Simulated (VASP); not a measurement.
# TiTe in VASP: settings compared, part 2 of 2

VASP 6.6.1.

## 3. Single point, PBE (atoms moved at random)

Contents of INCAR:

```
ALGO = Normal
EDIFF = 1E-6
ENCUT = 500
GGA = PE
GGA_COMPAT = False
ISIF = 2
ISMEAR = -1
LASPH = True
LCHARG = False
LREAL = False
LWAVE = False
NBANDS = 16
NELM = 120
PREC = Accurate
SIGMA = 0.05
```

Contents of KPOINTS:

```
k-points
0
Gamma
  8 8 8
```

Contents of POSCAR:

```
TiTe
1.0
    0.0000000000      3.0500668100      3.0500668100
    3.0500668100      0.0000000000      3.0500668100
    3.0500668100      3.0500668100      0.0000000000
Ti Te
1 1
Direct
    0.5039750000      0.4928470000      0.4999650000
    0.0039930000      0.0060880000      0.0002550000
```

Potentials or basis: VASP PAW PBE potentials, release 64 (Ti_sv, Te).

Started as:

```bash
> cat potpaw_PBE.64/Ti_sv/POTCAR potpaw_PBE.64/Te/POTCAR > POTCAR
> mpirun -np 1 vasp_std > vasp.out
```

OUTCAR:

```text
EDIFF = 1E-6
   ENCUT = 500
   GGA = PE
   ISIF = 2
   ISMEAR = -1
   LASPH = True
   LREAL = False
   NELM = 120
   PREC = Accurate

 ion  position               nearest neighbor table
   1  0.504  0.493  0.500-   2 3.01   2 3.01   2 3.05   2 3.05   2 3.09   2 3.09
   2  0.004  0.006  0.000-   1 3.01   1 3.01   1 3.05   1 3.05   1 3.09   1 3.09

  LATTYP: Found a face centered cubic cell.
 ALAT       =     6.1001336200

  Lattice vectors:

 A1 = (   0.0000000000,   3.0500668100,   3.0500668100)
 A2 = (   3.0500668100,   0.0000000000,   3.0500668100)
 A3 = (   3.0500668100,   3.0500668100,   0.0000000000)

Analysis of symmetry for initial positions (statically):
=====================================================================
 Subroutine PRICEL returns:
 Original cell was already a primitive cell.

 Routine SETGRP: Setting up the symmetry group for a
 face centered cubic supercell.

 Subroutine GETGRP returns: Found  1 space group operations
 (whereof  1 operations were pure point group operations)
 out of a pool of 48 trial point group operations.

The static configuration has the point symmetry C_1 .

Analysis of symmetry for dynamics (positions and initial velocities):
=====================================================================
 Subroutine PRICEL returns:
 Original cell was already a primitive cell.

 Routine SETGRP: Setting up the symmetry group for a
 face centered cubic supercell.

 Subroutine GETGRP returns: Found  1 space group operations
 (whereof  1 operations were pure point group operations)
 out of a pool of 48 trial point group operations.

The dynamic configuration has the point symmetry C_1 .

 Subroutine INISYM returns: Found  1 space group operations
 (whereof  1 operations are pure point group operations),
 and found     1 'primitive' translations

----------------------------------------------------------------------------------------

                                     Primitive cell

  volume of cell :      56.7490
[... 108 lines left out ...]
     AMIX     =   0.40;   BMIX     =  1.00
     AMIX_MAG =   1.60;   BMIX_MAG =  1.00
  volume/ion in A,a.u.               =      28.37       191.48
  Fermi-wavevector in a.u.,A,eV,Ry     =   1.116468  2.109819 16.959676  1.246501
  Thomas-Fermi vector in A             =   2.253082
   LORBIT       =      0    0 simple, 1 ext, 2 COOP (PROOUT), +10 PAW based schemes
   GGA     = PE    functional components
   LHFCALC =     F    Hartree Fock is set to
   AEXX    =    0.0000 exact exchange contribution
   IVDW    =     0    specifies the selected vdW correction
   LEPSILON=     F    determine dielectric tensor
   LRPA    =     F    only Hartree local field effects (RPA)
 non-spin polarized calculation
  energy-cutoff  :      500.00
  volume of cell :       56.75
 maximum number of plane-waves:      1459
   NGX = 15   NGY = 15   NGZ = 15

 number of electron      18.0000000 magnetization

 Free energy of the ion-electron system (eV)
  ---------------------------------------------------
  ext. energy  EPLUGINS =         0.00000000
  ---------------------------------------------------
  free energy    TOTEN  =       -11.16700129 eV

  energy without entropy =      -11.12591751  energy(sigma->0) =      -11.14645940

 E-fermi :   6.7002     XC(G=0):  -9.5538

 val. band max:        6.6878280810   @ k =   0.1250   0.0000  -0.2500
 cond. band min:       6.7051053127   @ k =   0.1250   0.1250   0.0000
 fundamental gap:      0.0172772317
 Fermi energy:         6.7001688440

 k-point     1 :       0.0000    0.0000    0.0000
  band No.  band energies     occupation
      1     -51.2603      2.00000
      2     -27.5270      2.00000
      3     -27.5263      2.00000
      4     -27.5262      2.00000
      5      -5.8750      2.00000
      6       5.1781      2.00000
[... 433 lines left out ...]
      3     -27.5277      2.00000
      4     -27.5271      2.00000
      5      -5.5039      2.00000
      6       2.8769      2.00000
[... 8 lines left out ...]
     15      11.5590      0.00000
     16      12.3836      0.00000

 [... further k-points ...]

------------------------ aborting loop because EDIFF is reached ----------------------------------------

  FORCE on cell =-STRESS in cart. coord.  units (eV):
  Direction    XX          YY          ZZ          XY          YZ          ZX
  --------------------------------------------------------------------------------------
  -------------------------------------------------------------------------------------
  Total       -3.7344908     -3.7672184     -3.7358443     -0.0000041      0.0000810      0.0038267
  in kB     -105.4347859   -106.3587759   -105.4729991     -0.0001163      0.0022859      0.1080375
  external PRESSURE =    -105.7555203 kB  Pullay stress =       0.0000000 kB

 VOLUME and BASIS-vectors are now :
 -----------------------------------------------------------------------------
  energy-cutoff  :      500.00
  volume of cell :       56.75
      direct lattice vectors                 reciprocal lattice vectors
     0.000000000  3.050066810  3.050066810    -0.163930835  0.163930835  0.163930835
     3.050066810  0.000000000  3.050066810     0.163930835 -0.163930835  0.163930835
     3.050066810  3.050066810  0.000000000     0.163930835  0.163930835 -0.163930835

 POSITION                                       TOTAL-FORCE (eV/Angst)
 -----------------------------------------------------------------------------------
      3.02814      3.06208      3.04037        -0.006700     -0.000140     -0.006536
      0.01935      0.01296      0.03075         0.006700      0.000140      0.006536
 -----------------------------------------------------------------------------------
    total drift:                               -0.000289      0.000069     -0.000136

  FREE ENERGIE OF THE ION-ELECTRON SYSTEM (eV)
  ---------------------------------------------------
  free  energy   TOTEN  =       -11.1670012891 eV

  energy  without entropy=      -11.1259175052  energy(sigma->0) =      -11.14645940
```

OSZICAR:

```text
N       E                     dE             d eps       ncg     rms          rms(c)
DAV:   1     0.132425727647E+03    0.13243E+03   -0.85774E+03  8320   0.105E+03
DAV:   2     0.395902876342E+00   -0.13203E+03   -0.12841E+03  8904   0.297E+02
DAV:   3    -0.121461403738E+02   -0.12542E+02   -0.12367E+02 15472   0.758E+01
DAV:   4    -0.127173955516E+02   -0.57126E+00   -0.56756E+00  9280   0.143E+01
DAV:   5    -0.127413779575E+02   -0.23982E-01   -0.23960E-01 12960   0.261E+00    0.816E+00
DAV:   6    -0.114918938523E+02    0.12495E+01   -0.14895E+01 10448   0.268E+01    0.427E+00
DAV:   7    -0.111827952930E+02    0.30910E+00   -0.17635E+00  8896   0.128E+01    0.174E+00
DAV:   8    -0.111672331946E+02    0.15562E-01   -0.94274E-02 10856   0.207E+00    0.362E-01
DAV:   9    -0.111669219562E+02    0.31124E-03   -0.58161E-03 10784   0.741E-01    0.191E-01
DAV:  10    -0.111670016852E+02   -0.79729E-04   -0.13905E-03 11368   0.319E-01    0.881E-02
DAV:  11    -0.111670004756E+02    0.12096E-05   -0.24405E-04  9552   0.138E-01    0.263E-02
DAV:  12    -0.111670008821E+02   -0.40646E-06   -0.13772E-05 11184   0.341E-02    0.468E-03
DAV:  13    -0.111670012891E+02   -0.40704E-06   -0.10153E-06  7432   0.831E-03
   1 F= -.11167001E+02 E0= -.11146459E+02  d E =-.410838E-01
```

stdout:

```text
POSCAR found type information on POSCAR TiTe
 POSCAR found :  2 types and       2 ions
 scaLAPACK will be used
 LDA part: xc-table for (Slater+PW92), standard interpolation
 POSCAR, INCAR and KPOINTS ok, starting setup
 FFT: planning ... GRIDC
 FFT: planning ... GRID_SOFT
 FFT: planning ... GRID
 WAVECAR not read
 entering main loop
```

Run time: 3.2 min. Hardware: 1 thread of Intel Xeon 6975P-C, shared host; peak memory 0.36 GiB.

What came out:

* Free energy: -11.1670 eV
* Pressure: -10.6 GPa
* Largest force: 0.009 eV/Å
* Band gap on the k mesh: zero (band 9 reaches 6.96 eV, above the bottom of band 10 at 6.25 eV)

Forces in eV/Å, atoms in the order of the input:
```
Ti  -0.007  0.000 -0.007
Te   0.007  0.000  0.007
```

Stress tensor (GPa, compression positive):
```
-10.54   0.00   0.01
  0.00 -10.64   0.00
  0.01   0.00 -10.55
```

Caveat: the cell differs from its parent crystal (atoms moved at random); spin-orbit coupling is left out, which moves the levels of the heavy elements.

## 4. Single point, LDA

This run uses another cell than the first one, of 20.94 Å³/atom, 0.696 times its volume.

Contents of INCAR:

```
  ALGO = Normal
  EDIFF = 1E-6
  ENCUT = 500
  GGA = CA
  GGA_COMPAT = F
  ISIF = 2
  ISMEAR = -1
  LASPH = T
  LCHARG = T
  LELF = T
  LREAL = F
  LVHAR = T
  LWAVE = F
  NBANDS = 16
  NELM = 120
  PREC = Accurate
  SIGMA = 0.05
```

KPOINTS is that of step 3.

Contents of POSCAR:

```
TiTe
1.0
    0.0000000000      2.7562729788      2.7562729788
    2.7562729788      0.0000000000      2.7562729788
    2.7562729788      2.7562729788      0.0000000000
Ti Te
1 1
Direct
    0.5000000000      0.5000000000      0.5000000000
    0.0000000000      0.0000000000      0.0000000000
```

Potentials or basis: VASP PAW LDA potentials, release 64 (Ti_sv, Te).

Started as:

```bash
> cat potpaw_LDA.64/Ti_sv/POTCAR potpaw_LDA.64/Te/POTCAR > POTCAR
> mpirun -np 1 vasp_std > vasp.out
```

It took 10 s on 1 thread of Intel Xeon Platinum 8488C (Sapphire Rapids), shared host; peak memory 0.15 GiB.

The run converged. Its results:

```yaml
Free_energy: -13.1905 eV
Pressure: 0.2 GPa
Band_gap_on_the_k_mesh: zero (band 9 reaches 10.43 eV, above the bottom of band 10 at 9.18 eV)
```

Levels at points of the mesh, in eV from the Fermi level:
```
           k point  band 6  band 7  band 8  band 9  band 10  band 11  band 12  band 13
(0.00, 0.00, 0.00)   -1.21   -1.21   -1.21   -0.89    -0.89    -0.89    -0.54    -0.54
(0.50, 0.00, 0.00)   -7.23   -4.01   -4.01    0.36     0.36     0.68     2.45     3.90
(0.50, 0.50, 0.00)   -6.19   -3.35   -3.35   -2.27     0.03     0.79     0.79     0.97
```

Caveat: spin-orbit coupling is left out, which moves the levels of the heavy elements.

## 5. Summary

```tsv
level	potentials or basis	cell	gap on the mesh (eV)	pressure (GPa)
PBE	VASP PAW PBE potentials, release 64 (Ti_sv, Te)	a = 4.398 Å, angles 60.0°, 2 atoms	none	-11.7
PBE	VASP PAW PBE potentials, release 64 (Ti_sv, Te)	a = 4.313 Å, angles 60.0°, 2 atoms	none	-10.6
LDA	VASP PAW LDA potentials, release 64 (Ti_sv, Te)	a = 3.898 Å, angles 60.0°, 2 atoms	none	0.2
```

Alike in all rows: task single point; no spin polarisation; k mesh 8 × 8 × 8; cutoff (eV) 500; smearing fermi-dirac 0.05 eV.

Caveats: spin-orbit coupling is left out, which moves the levels of the heavy elements.

Absolute energies hang on the potentials; compare differences alone.
